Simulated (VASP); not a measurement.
Sr3Zn, 4 atoms in the cell. Symmetry: Pmm2, No. 25, orthorhombic system. Conventional cell: a = 5.480 Å, b = 5.480 Å, c = 5.480 Å, α = 90.00°, β = 90.00°, γ = 90.00°. Sr (site symmetry mm2) has 8 Sr at 3.80 to 3.95 Å and 4 Zn at 3.80 to 3.95 Å within 5.0 Å. Within 5.1 Å of Sr (site symmetry mm2) lie 8 Sr at 3.87 to 3.88 Å and 4 Zn at 3.87 Å. Within 5.0 Å of Sr (site symmetry mm2) lie 8 Sr at 3.80 to 3.95 Å and 4 Zn at 3.87 Å. Zn (site symmetry mm2) has 12 Sr at 3.80 to 3.95 Å within 5.0 Å. 

```yaml
Program: VASP 6.6.1
Task: single point
Functional: PBE
Potentials_or_basis: VASP PAW PBE potentials, release 64 (Sr_sv, Zn)
Cutoff: 520 eV
k_mesh: 4 × 4 × 4
Occupations: fermi-dirac, width 0.05 eV
Spin: no spin polarisation
Dipole_correction: no
Further_INCAR_settings: ALGO = Normal; EDIFF = 1e-06; NBANDS = 29
```

Potentials or basis: VASP PAW PBE potentials, release 64 (Sr_sv, Zn).

Run with:

```sh
$ cat potpaw_PBE.64/Sr_sv/POTCAR potpaw_PBE.64/Zn/POTCAR > POTCAR
$ mpirun -np 1 vasp_std > vasp.out
```

Hardware: 1 thread of Intel(R) Xeon(R) Platinum 8259CL CPU @ 2.50GHz (Skylake/Cascade Lake), with other jobs on the host.

Problem. How long does it take, and how much memory?

Solution. Run time: 2.1 min on 1 thread of Intel(R) Xeon(R) Platinum 8259CL CPU @ 2.50GHz (Skylake/Cascade Lake) (shared host), peak memory 0.32 GiB. Counts: scf iterations 13, k points 27.
